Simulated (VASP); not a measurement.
Runs of VASP 6.6.1 on Co. The structure is that of space group Pm-3m (No. 221), or close to it. The cells are those of the table. This isn't the form of Co at room conditions, which is hcp.

```csv
cell,k mesh,cutoff (eV),smearing,gap on the mesh (eV),pressure (GPa),moment (μB)
"a = 3.184 Å, angles 60.0°, 2 atoms",19 × 19 × 19,520,fermi-dirac 0.05 eV,none,(c),3.26
"a = 3.093 Å, angles 60.0°, 2 atoms",19 × 19 × 19,520,fermi-dirac 0.05 eV,none,(a),(b)
"a = 3.227 Å, angles 60.0°, 2 atoms",19 × 19 × 19,520,fermi-dirac 0.05 eV,none,10.4,3.42
"a = 3.139 Å, angles 60.0°, 2 atoms",19 × 19 × 19,520,fermi-dirac 0.05 eV,none,28.3,3.09
"a = 3.227 Å, angles 60.0°, 2 atoms",6 × 6 × 6,600,fermi-dirac 0.1 eV,none,10.7,3.46
"a = 3.270 Å, angles 60.0°, 2 atoms",19 × 19 × 19,520,fermi-dirac 0.05 eV,none,4.3,3.60
```

Alike in all rows: task single point; level PBE; potentials or basis VASP PAW PBE potentials, release 64 (Co); spin collinear, ferromagnetic start.

Fill in the values left out.

(a) 40.8; (b) 2.91; (c) 18.3.

Caveats: some runs use coarse meshes; the cell stands under pressure (at least some runs).

A gap of «none» marks levels without a gap at the run's occupations.

Time and hardware: 6 timed runs behind this (PBE single point; inputs of 2 atoms) needed 14 s to 5.8 min of wall time each (median 1.8 min), on one MPI rank of various AMD EPYC and Intel Xeon processors. Launch command: `mpirun -np 1 vasp_std > vasp.out`. The hosts were shared with other jobs, which can slow a run.
